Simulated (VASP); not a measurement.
# CuO (Cccm) in VASP: notebook

Aim: see how the results for CuO move with the level of theory and the settings. Levels: revPBE, PBEsol+U, PBE. Tasks: single point.

Program: VASP 6.6.1. These are calculated values, not measurements. Logs are shortened: lines on timing, memory, paths and dates and some standing lists are left out, and cuts for length are marked.

## (1) The cell of the first run

It takes space group Cccm (No. 66, orthorhombic). Conventional cell: a = 4.208 Å, b = 4.219 Å, c = 5.180 Å, α = 90.00°, β = 90.00°, γ = 90.00°. Cu (site symmetry 2/m) has 4 O at 1.97 Å within 2.6 Å. O (site symmetry 222) has 4 Cu at 1.97 Å and 2 O at 2.59 Å within 2.6 Å.

## (2) Single point, revPBE

INCAR

```
ALGO = Normal ; EDIFF = 1E-6
ENCUT = 1340 ; GGA = RE
GGA_COMPAT = F ; ISIF = 2
ISMEAR = -1 ; LASPH = T
LCHARG = F ; LREAL = F
LWAVE = F ; NBANDS = 33
NELM = 120 ; PREC = Accurate
SIGMA = 0.05
```

KPOINTS

```
k-points
0
Gamma
  9 9 5
```

POSCAR

```
CuO
1.0
    2.1041564783     -2.1093070051      0.0000000000
    2.1041564783      2.1093070051      0.0000000000
    0.0000000000      0.0000000000      5.1795979242
Cu O
2 2
Direct
    0.5000000000      0.0000000000      0.0000000000
    0.0000000000      0.5000000000      0.5000000000
    0.5000000000      0.5000000000      0.2500000000
    0.5000000000      0.5000000000      0.7500000000
```

Potentials or basis: VASP PAW PBE potentials, release 64 (Cu_sv_GW, O_h).

The run is started by

```bash
> cat potpaw_PBE.64/Cu_sv_GW/POTCAR potpaw_PBE.64/O_h/POTCAR > POTCAR
> mpirun -np 1 vasp_std > vasp.out
```

OUTCAR:

```text
EDIFF = 1E-6
   ENCUT = 1340
   GGA = RE
   ISIF = 2
   ISMEAR = -1
   LASPH = T
   LREAL = F
   NELM = 120
   PREC = Accurate

 ion  position               nearest neighbor table
   1  0.500  0.000  0.000-   3 1.97   4 1.97   3 1.97   4 1.97
   2  0.000  0.500  0.500-   3 1.97   4 1.97   3 1.97   4 1.97
   3  0.500  0.500  0.250-   1 1.97   2 1.97   1 1.97   2 1.97
   4  0.500  0.500  0.750-   1 1.97   2 1.97   1 1.97   2 1.97

  LATTYP: Found a base centered orthorhombic cell.
 ALAT       =     4.2083129566
 B/A-ratio  =     1.0024477870
 C/A-ratio  =     1.2308015059

  Lattice vectors:

 A1 = (   2.1041564783,  -2.1093070051,   0.0000000000)
 A2 = (   2.1041564783,   2.1093070051,   0.0000000000)
 A3 = (   0.0000000000,   0.0000000000,   5.1795979242)

Analysis of symmetry for initial positions (statically):
=====================================================================
 Subroutine PRICEL returns:
 Original cell was already a primitive cell.

 Routine SETGRP: Setting up the symmetry group for a
 base centered orthorhombic supercell.

 Subroutine GETGRP returns: Found  8 space group operations
 (whereof  4 operations were pure point group operations)
 out of a pool of  8 trial point group operations.

The static configuration has the point symmetry C_2h.
 The point group associated with its full space group is D_2h.

Analysis of symmetry for dynamics (positions and initial velocities):
=====================================================================
 Subroutine PRICEL returns:
 Original cell was already a primitive cell.

 Routine SETGRP: Setting up the symmetry group for a
 base centered orthorhombic supercell.

 Subroutine GETGRP returns: Found  8 space group operations
 (whereof  4 operations were pure point group operations)
 out of a pool of  8 trial point group operations.

The dynamic configuration has the point symmetry C_2h.
 The point group associated with its full space group is D_2h.

 Subroutine INISYM returns: Found  8 space group operations
 (whereof  4 operations are pure point group operations),
 and found     1 'primitive' translations

----------------------------------------------------------------------------------------

                                     Primitive cell

  volume of cell :      45.9773

  direct lattice vectors                    reciprocal lattice vectors
     2.104156478 -2.109307005  0.000000000     0.237624913 -0.237044678  0.000000000
     2.104156478  2.109307005  0.000000000     0.237624913  0.237044678  0.000000000
     0.000000000  0.000000000  5.179597924     0.000000000  0.000000000  0.193065179

  length of vectors
     2.979370827  2.979370827  5.179597924     0.335642337  0.335642337  0.193065179

  position of ions in fractional coordinates (direct lattice)
     0.500000000  0.000000000  0.000000000
     0.000000000  0.500000000  0.500000000
     0.500000000  0.500000000  0.250000000
     0.500000000  0.500000000  0.750000000

  ion indices of the primitive-cell ions
   primitive index   ion index
                 1           1
                 2           2
                 3           3
                 4           4

----------------------------------------------------------------------------------------

 KPOINTS: k-points

Automatic generation of k-mesh.
 Grid dimensions read from file:
 generate k-points for:    9    9    5

 Generating k-lattice:

  Cartesian coordinates                     Fractional coordinates (reciprocal lattice)
     0.026402768 -0.026338298  0.000000000     0.111111111  0.000000000  0.000000000
     0.026402768  0.026338298  0.000000000     0.000000000  0.111111111  0.000000000
     0.000000000  0.000000000  0.038613036     0.000000000  0.000000000  0.200000000

  Length of vectors
     0.037293593  0.037293593  0.038613036

  Shift w.r.t. Gamma in fractional coordinates (k-lattice)
     0.000000000  0.000000000  0.000000000

 Subroutine IBZKPT returns following result:
 ===========================================

 Found     75 irreducible k-points:

 Following reciprocal coordinates:
            Coordinates               Weight
  0.000000  0.000000  0.000000      1.000000
  0.111111 -0.000000  0.000000      4.000000
  0.222222 -0.000000  0.000000      4.000000
  0.333333  0.000000  0.000000      4.000000
  0.444444 -0.000000  0.000000      4.000000
  0.111111  0.111111  0.000000      2.000000
[... 16 lines left out ...]
 -0.333333  0.333333  0.000000      2.000000
  0.444444  0.444444  0.000000      2.000000
 [... further k-points ...]
   k-points           NKPTS =     75   k-points in BZ     NKDIM =     75   number of bands    NBANDS=     33
   number of dos      NEDOS =    301   number of ions     NIONS =      4
   total plane-waves  NPLWV =  82944
   dimension x,y,z NGX =    36 NGY =   36 NGZ =   64
   dimension x,y,z NGXF=    72 NGYF=   72 NGZF=  128
   ions per type =               2   2
   NGX,Y,Z   is equivalent  to a cutoff of  20.09, 20.09, 20.54 a.u.
   NGXF,Y,Z  is equivalent  to a cutoff of  40.18, 40.18, 41.08 a.u.
 SYSTEM =  unknown system
   PREC   = accura    normal or accurate (medium, high low for compatibility)
   ISTART =      0    job   : 0-new  1-cont  2-samecut
   ICHARG =      2    charge: 1-file 2-atom 10-const
   ISPIN  =      1    spin polarized calculation?
   LNONCOLLINEAR =      F non collinear calculations
   LSORBIT =      F    spin-orbit coupling
   LASPH  =      T    aspherical Exc in radial PAW
   ENCUT  = 1340.0 eV  98.49 Ry    9.92 a.u.   8.89  8.89 15.46*2*pi/ulx,y,z
   NELM   =    120;   NELMIN=  2; NELMDL= -5     # of ELM steps
   EDIFF  = 0.1E-05   stopping-criterion for ELM
   LREAL  =      F    real-space projection
   EDIFFG = 0.1E-04   stopping-criterion for IOM
   NSW    =      0    number of steps for IOM
   IBRION =     -1    ionic relax: 0-MD 1-quasi-New 2-CG
   NFREE  =      0    steps in history (QN), initial steepest desc. (CG)
   ISIF   =      2    stress and relaxation
   ISYM   =      2    0-nonsym 1-usesym 2-fastsym
   POTIM  = 0.5000    time-step for ionic-motion
   TEBEG  =    0.0;   TEEND  =   0.0 temperature during run
   PSTRESS=    0.0 pullay stress
   NELECT =      50.0000    total number of electrons
   NUPDOWN=      -1.0000    fix difference up-down
   EMIN   =  10.00;   EMAX   =-10.00  energy-range for DOS
   EFERMI =   0.00;   METHOD = LEGACY
   ISMEAR =    -1;   SIGMA  =   0.05  broadening in eV -4-tet -1-fermi 0-gaus
   EFERMI_NEDOS =   21; number of points for ismear=-14 and -15
   IALGO  =     38    algorithm
   IMIX   =      4    mixing-type and parameters
     AMIX     =   0.40;   BMIX     =  1.00
     AMIX_MAG =   1.60;   BMIX_MAG =  1.00
  volume/ion in A,a.u.               =      11.49        77.57
  Fermi-wavevector in a.u.,A,eV,Ry     =   1.683515  3.181381 38.561921  2.834221
  Thomas-Fermi vector in A             =   2.766702
   LORBIT       =      0    0 simple, 1 ext, 2 COOP (PROOUT), +10 PAW based schemes
   GGA     = RE    functional components
   LHFCALC =     F    Hartree Fock is set to
   AEXX    =    0.0000 exact exchange contribution
   IVDW    =     0    specifies the selected vdW correction
   LEPSILON=     F    determine dielectric tensor
   LRPA    =     F    only Hartree local field effects (RPA)
 non-spin polarized calculation
  energy-cutoff  :     1340.00
  volume of cell :       45.98
 maximum number of plane-waves:      5160
   NGX = 17   NGY = 17   NGZ = 31

 number of electron      50.0000005 magnetization

 Free energy of the ion-electron system (eV)
  ---------------------------------------------------
  ext. energy  EPLUGINS =         0.00000000
  ---------------------------------------------------
  free energy    TOTEN  =       -18.46736747 eV

  energy without entropy =      -18.44792839  energy(sigma->0) =      -18.45764793

 E-fermi :   4.9281     XC(G=0): -11.2520

 val. band max:        4.8974690260   @ k =   0.1111   0.1111   0.4000
 cond. band min:       4.9459821215   @ k =   0.4444  -0.0000   0.2000
 fundamental gap:      0.0485130955
 Fermi energy:         4.9281479970

 k-point     1 :       0.0000    0.0000    0.0000
  band No.  band energies     occupation
      1    -107.7794      2.00000
      2    -107.7792      2.00000
      3     -65.2127      2.00000
      4     -65.2127      2.00000
      5     -65.1836      2.00000
      6     -65.1789      2.00000
[... 25 lines left out ...]
     32      19.1630      0.00000
     33      19.5222      0.00000

 k-point     2 :       0.1111   -0.0000    0.0000
  band No.  band energies     occupation
      1    -107.7794      2.00000
      2    -107.7792      2.00000
      3     -65.2138      2.00000
      4     -65.2127      2.00000
      5     -65.1834      2.00000
      6     -65.1790      2.00000
[... 25 lines left out ...]
     32      19.3529      0.00000
     33      19.6762      0.00000

 k-point     3 :       0.2222   -0.0000    0.0000
  band No.  band energies     occupation
      1    -107.7792      2.00000
      2    -107.7790      2.00000
      3     -65.2166      2.00000
      4     -65.2125      2.00000
      5     -65.1827      2.00000
      6     -65.1791      2.00000
[... 25 lines left out ...]
     32      19.4078      0.00000
     33      20.0103      0.00000

 k-point     4 :       0.3333    0.0000    0.0000
  band No.  band energies     occupation
      1    -107.7791      2.00000
      2    -107.7789      2.00000
      3     -65.2198      2.00000
      4     -65.2123      2.00000
      5     -65.1818      2.00000
      6     -65.1795      2.00000
[... 25 lines left out ...]
     32      18.5543      0.00000
     33      19.4782      0.00000

 k-point     5 :       0.4444   -0.0000    0.0000
  band No.  band energies     occupation
      1    -107.7789      2.00000
      2    -107.7789      2.00000
      3     -65.2219      2.00000
      4     -65.2122      2.00000
      5     -65.1810      2.00000
      6     -65.1800      2.00000
[... 604 lines left out ...]
 k-point    22 :      -0.4444    0.3333    0.0000
  band No.  band energies     occupation
      1    -107.7786      2.00000
      2    -107.7786      2.00000
      3     -65.2218      2.00000
      4     -65.2189      2.00000
      5     -65.1801      2.00000
      6     -65.1797      2.00000
[... 25 lines left out ...]
     32      16.1840      0.00000
     33      17.7295      0.00000

 k-point    23 :      -0.3333    0.3333    0.0000
  band No.  band energies     occupation
      1    -107.7787      2.00000
      2    -107.7786      2.00000
      3     -65.2202      2.00000
      4     -65.2185      2.00000
      5     -65.1807      2.00000
      6     -65.1795      2.00000
[... 25 lines left out ...]
     32      16.1510      0.00000
     33      18.7554      0.00000

 k-point    24 :       0.4444    0.4444    0.0000
  band No.  band energies     occupation
      1    -107.7785      2.00000
      2    -107.7785      2.00000
      3     -65.2224      2.00000
      4     -65.2202      2.00000
      5     -65.1797      2.00000
      6     -65.1797      2.00000
[... 25 lines left out ...]
     32      15.9273      0.00000
     33      16.8317      0.00000

 [... further k-points ...]
[... 5 lines left out ...]
  --------------------------------------------------------------------------------------
  -------------------------------------------------------------------------------------
  Total       -0.0432693     -0.0549554     -0.0458128     -0.0000000      0.0000000      0.0000000
  in kB       -1.5078095     -1.9150383     -1.5964419     -0.0000000      0.0000000      0.0000000
  external PRESSURE =      -1.6730966 kB  Pullay stress =       0.0000000 kB

 VOLUME and BASIS-vectors are now :
 -----------------------------------------------------------------------------
  energy-cutoff  :     1340.00
  volume of cell :       45.98
      direct lattice vectors                 reciprocal lattice vectors
     2.104156478 -2.109307005  0.000000000     0.237624913 -0.237044678  0.000000000
     2.104156478  2.109307005  0.000000000     0.237624913  0.237044678  0.000000000
     0.000000000  0.000000000  5.179597924     0.000000000  0.000000000  0.193065179

 POSITION                                       TOTAL-FORCE (eV/Angst)
 -----------------------------------------------------------------------------------
      1.05208     -1.05465      0.00000        -0.000000     -0.000000      0.000000
      1.05208      1.05465      2.58980         0.000000     -0.000000      0.000000
      2.10416      0.00000      1.29490         0.000000     -0.000000      0.000000
      2.10416      0.00000      3.88470         0.000000      0.000000      0.000000
 -----------------------------------------------------------------------------------
    total drift:                                0.000000     -0.000000     -0.000000

  FREE ENERGIE OF THE ION-ELECTRON SYSTEM (eV)
  ---------------------------------------------------
  free  energy   TOTEN  =       -18.4673674702 eV

  energy  without entropy=      -18.4479283860  energy(sigma->0) =      -18.45764793
```

Run time: 9.2 min. Hardware: 1 thread of Intel Xeon Platinum 8259CL at 2.50GHz (Skylake/Cascade Lake), shared host; peak memory 0.59 GiB.

What came out:

```
Free energy            : -18.4674 eV
Pressure               : -0.2 GPa
Band gap on the k mesh : zero (bands 25 and 26 overlap by 0.90 eV)
```

Levels at points of the mesh, in eV from the Fermi level:
```csv
k point,band 21,band 22,band 23,band 24,band 25,band 26,band 27,band 28,band 29,band 30
"(0.00, 0.00, 0.00)",-2.27,-2.26,-2.17,-1.79,0.67,0.68,1.33,6.06,7.17,13.04
```

Caveat: the PAW data sets were made with another functional, which shifts forces and pressure a little; semilocal functionals often make such compounds metallic where correlation or magnetic order opens a gap, which also shifts bond lengths.

## (3) Single point, PBEsol+U

This run uses another cell than the first one, of 10.69 Å³/atom.

INCAR

```
SYSTEM = CuO
  PREC = Accurate
  ENCUT = 820
  EDIFF = 1E-6
  ISMEAR = -1
  SIGMA = 0.05
  LREAL = .FALSE.
  LASPH = .TRUE.
  NELM = 200
  ALGO = Normal
  ISIF = 2
  LWAVE = .FALSE.
  LCHARG = .TRUE.
  LMAXMIX = 4
  LDAU = .TRUE.
  LDAUTYPE = 2
  LDAUL = 2 -1
  LDAUU = 1 0
  LDAUJ = 0 0
  LDAUPRINT = 1
  GGA = PS
  LELF = .TRUE.
  LVHAR = .TRUE.
  NBANDS = 33
  GGA_COMPAT = .FALSE.
```

KPOINTS

```
Automatic mesh
0
G
  9 9 5
  0 0 0
```

POSCAR

```
CuO
1.0
    2.0444369516     -2.0537295521      0.0000000000
    2.0444369516      2.0537295521      0.0000000000
    0.0000000000      0.0000000000      5.0943042544
Cu O
2 2
Direct
    0.5000000000      0.0000000000      0.0000000000
    0.0000000000      0.5000000000      0.5000000000
    0.5000000000      0.5000000000      0.2500000000
    0.5000000000      0.5000000000      0.7500000000
```

Potentials or basis: VASP PAW PBE potentials, release 64 (Cu_sv_GW, O).

The run is started by

```bash
> cat potpaw_PBE.64/Cu_sv_GW/POTCAR potpaw_PBE.64/O/POTCAR > POTCAR
> mpirun -np 1 vasp_std > vasp.out
```

Run time: 2.7 min. Hardware: 1 thread of Intel Xeon 6975P-C (Granite Rapids), shared host; peak memory 0.33 GiB.

Results (log left out):

```
Free energy            : -20.7403 eV
Pressure               : -1.3 GPa
Band gap on the k mesh : zero (bands 25 and 26 overlap by 0.99 eV)
```

Levels at points of the mesh, in eV from the Fermi level:
| k point | band 21 | band 22 | band 23 | band 24 | band 25 | band 26 | band 27 | band 28 | band 29 | band 30 |
| --- | --- | --- | --- | --- | --- | --- | --- | --- | --- | --- |
| (0.00, 0.00, 0.00) | -2.64 | -2.62 | -2.54 | -2.12 | 0.72 | 0.73 | 1.45 | 6.03 | 7.42 | 13.24 |

Eigenvalues of the final occupation matrices:
```
    site  spin  trace               eigenvalues
site 1 d     1   4.45  0.75 0.89 0.93 0.93 0.95
site 1 d     2   4.45  0.75 0.89 0.93 0.93 0.95
site 2 d     1   4.45  0.75 0.89 0.93 0.93 0.95
site 2 d     2   4.45  0.75 0.89 0.93 0.93 0.95
```

Caveat: the PAW data sets were made with another functional, which shifts forces and pressure a little; U without spin polarisation on a metal has little footing.

(Continued in part 2 of 2.)

The gap in the log of VASP goes by the Fermi energy; the results here count the filled bands.